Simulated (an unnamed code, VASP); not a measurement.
## Ga2Sb2CO: VASP beside the unnamed code

INCAR

```
  PREC = Accurate
  ENCUT = 520
  EDIFF = 1E-6
  ISMEAR = 0
  SIGMA = 0.1
  LREAL = F
  LASPH = T
  NELM = 120
  ALGO = Normal
  ISIF = 2
  LWAVE = F
  LCHARG = T
  LDIPOL = T
  IDIPOL = 3
  DIPOL = 0.5 0.5 0.361
  GGA = PE
  IVDW = 12
  LELF = T
  LVHAR = T
  LVACPOTAV = T
  NBANDS = 42
  GGA_COMPAT = F
  NELMDL = -8
```

File KPOINTS:

```
Automatic mesh
0
Gamma
  6 6 1
```

Contents of POSCAR:

```
Ga2Sb2CO
1.0
    4.3343814621      0.0000000000      0.0000000000
   -2.1671907311      3.7536844559      0.0000000000
    0.0000000000      0.0000000000     23.3197422777
Sb Ga O C
2 2 1 1
Direct
    0.0000000000      0.0000000000      0.1715284823
    0.3333333333      0.6666666667      0.3301590654
    0.3333333333      0.6666666667      0.2094685204
    0.6666666667      0.3333333333      0.3632005095
    1.1111111111      1.2222222222      0.5218643557
    1.1111111111      1.2222222222      0.5711787943
```

Input for the unnamed code:

```yaml
crystal:
  lattice:
    - [4.3343814621, 0.0, 0.0]
    - [-2.1671907311, 3.7536844559, 0.0]
    - [0.0, 0.0, 23.3197422777]
  atoms:
    - { symbol: Sb, position: [0.0, 0.0, 0.1715284823] }
    - { symbol: Ga, position: [0.3333333333, 0.6666666667, 0.2094685204] }
    - { symbol: Sb, position: [0.3333333333, 0.6666666667, 0.3301590654] }
    - { symbol: Ga, position: [0.6666666667, 0.3333333333, 0.3632005095] }
    - { symbol: O, position: [1.1111111111, 1.2222222222, 0.5218643557] }
    - { symbol: C, position: [1.1111111111, 1.2222222222, 0.5711787943] }
basis:
  ecutwfc: 420
kpoints:
  mp_grid: { grid: [6, 6, 1] }
hamiltonian:
  xc: pbe
  pseudopotentials: { kind: paw, paw: { folder: soft_1 } }
  dispersion: d3bj
scf:
  occupations: { method: gaussian, width: 0.1 }
output:
  forces: true
  eigenvalues: true
efield:
  axis: 3
  dipole_correction: true
  ramp_width: 0.04
```

Alike in both runs: task single point; functional PBE; dispersion D3(BJ); k mesh 6 × 6 × 1; occupations gaussian, width 0.1 eV; no spin polarisation.

|  | VASP | unnamed code |
| --- | --- | --- |
| version | VASP 6.6.1 | unnamed code |
| potentials or method | VASP PAW PBE potentials, release 64 (Sb_d_GW, Ga_d, O, C) | scalar-relativistic, plane waves, PAW |
| plane-wave cutoff (eV) | 520 | 420 |
| valence electrons in the cell | 66 | 66 |

|  | VASP | unnamed code | unnamed code less VASP |
| --- | --- | --- | --- |
| gap on the k mesh at the Fermi level (eV) | 0.04 | 0.04 | 0.000 |
| least direct gap on the mesh (eV) | 0.14 | 0.15 | +0.005 |
| rms of the force components (eV/Å) | 0.239 | 0.506 | +0.2674 |

One of these differences is far larger than is usual between the two programs; its cause wasn't traced.

Spin-orbit coupling is off throughout. Noted on VASP's run: the standard files for N, O and F lose accuracy on very short bonds.

How long it took:

|  | VASP | unnamed code |
| --- | --- | --- |
| wall time | not given | 20 s |
| run on | 1 core | 1 thread |
| processor | Intel Xeon Platinum 8259CL (Skylake/Cascade Lake) | Arm Neoverse V2 |
| launch command | `mpirun -np 1 vasp_std > vasp.out` | `dft run input.yaml --threads 1 --pin off --max-ram 3072MiB --backend cpu --events-out ev --progress --plain --runs-dir out` |

Each run was timed once on a shared host, so it is rough. A run may also have computed things that aren't shown. The unnamed code was a development build. These times show the scale of the cost.
